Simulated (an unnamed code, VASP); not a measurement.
# One calculation of ZnO, two programs

```
Zn O
1.0
     3.24940    0.01625    0.01625
    -1.61063    2.80594    0.00595
     0.02602    0.02602    5.20380
Zn O
2 2
Direct
  0.33333 0.66667 0.00000
  0.66667 0.33333 0.50000
  0.33333 0.66667 0.38210
  0.66667 0.33333 0.88210
```

Change from the starting cell: equal xy, yz and zx shear strains of +1 %.

Alike in both runs: task single point; functional LDA; k mesh 11 × 11 × 6; occupations fermi-dirac, width 0.02 eV; no spin polarisation.

```csv
,VASP,unnamed code
version,VASP 6.6.1,unnamed code
potentials or method,"VASP PAW LDA potentials, release 64 (Zn, O), cutoff 600 eV","all-electron LAPW, scalar-relativistic"
```

VASP gave:

* pressure (GPa): -6.2
* traceless stress, the component that is largest in VASP (GPa): -0.89
* rms of the force components (eV/Å): 0.055

**Question.** Which values does the unnamed code return?

**Answer.** Pressure (GPa): -7.0; traceless stress, the component that is largest in VASP (GPa): -0.86; rms of the force components (eV/Å): 0.051.

LDA's correlation is that of Perdew and Zunger in VASP and of Perdew and Wang (1992) in the unnamed code. Atom by atom the forces differ by 0.003 eV/Å (rms over components). The unnamed code ran all-electron here, and VASP with PAW potentials.

How long it took:

- unnamed code: 9.5 min of wall time on 1 thread of an Arm Neoverse V1, started by `dft run input.yaml --threads 1 --pin off --max-ram 6144MiB --backend cpu --events-out ev --progress --plain --runs-dir out`.

Each run was timed once on a shared host, so it is rough. A run may also have computed things that aren't shown. The unnamed code was a development build.
